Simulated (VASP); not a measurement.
Input of a VASP 6.6.1 run:

Contents of POSCAR:

```
ZnS
1.0
    0.0000000000      2.7020000000      2.7020000000
    2.7020000000      0.0000000000      2.7020000000
    2.7020000000      2.7020000000      0.0000000000
Zn S
1 1
Direct
    0.2500000000      0.2500000000      0.2500000000
    0.0000000000      0.0000000000      0.0000000000
```

Contents of INCAR.step1:

```
ALGO = Normal
EDIFF = 1E-5
EDIFFG = -0.005
ENCUT = 550
GGA = PE
GGA_COMPAT = False
IBRION = 2
ISIF = 3
ISMEAR = 0
LASPH = True
LCHARG = False
LREAL = False
LWAVE = True
NELM = 120
NELMIN = 4
NSW = 100
PREC = Accurate
SIGMA = 0.01
```

INCAR.step2

```
ALGO = Normal
EDIFF = 1E-7
EDIFFG = -0.01
ENCUT = 550
GGA_COMPAT = False
IBRION = 2
ISIF = 3
ISMEAR = 0
ISTART = 1
LASPH = True
LCHARG = False
LMIXTAU = True
LREAL = False
LWAVE = False
METAGGA = R2SCAN
NELM = 120
NELMIN = 4
NSW = 80
PREC = Accurate
PSTRESS = 100.0
SIGMA = 0.01
```

Contents of KPOINTS:

```
k-points
0
Gamma
  6 6 6
```

Potentials or basis: VASP PAW PBE potentials, release 64 (Zn, S).

Command:

```sh
$ cat potpaw_PBE.64/Zn/POTCAR potpaw_PBE.64/S/POTCAR > POTCAR
$ cp INCAR.step1 INCAR
$ mpirun -np 1 vasp_std > vasp.out
$ cp INCAR.step2 INCAR
$ mpirun -np 1 vasp_std > vasp.out
```

**Question.** What does it give for the relaxed cell?

**Answer.** a = 3.685 Å, b = 3.685 Å, c = 3.685 Å, α = 60.00°, β = 60.00°, γ = 60.00°.

**Question.** Estimate the band gap on the k mesh.

**Answer.** 3.20 eV.

**Question.** Predict the relaxed volume.

**Answer.** 17.69 Å³/atom.

Final structure:
```xyz
2
Lattice="0.0000 2.6054 2.6054 2.6054 0.0000 2.6054 2.6054 2.6054 0.0000" Properties=species:S:1:pos:R:3 pbc="T T T"
Zn    1.3027    1.3027    1.3027
S     0.0000    0.0000    0.0000
```

Caveat: the cell is relaxed towards a set pressure, so the run minimises the enthalpy, not the energy; the PAW data sets were made with another functional, which shifts forces and pressure a little. r2SCAN opens gaps a little over a GGA but as a rule still falls short of measured ones.

Time and hardware: the r2SCAN cell relaxation behind this (2 atoms in its input) took 4.3 min of wall time on one MPI rank of Intel Xeon 8481C. The host was shared with other jobs, which can slow a run.
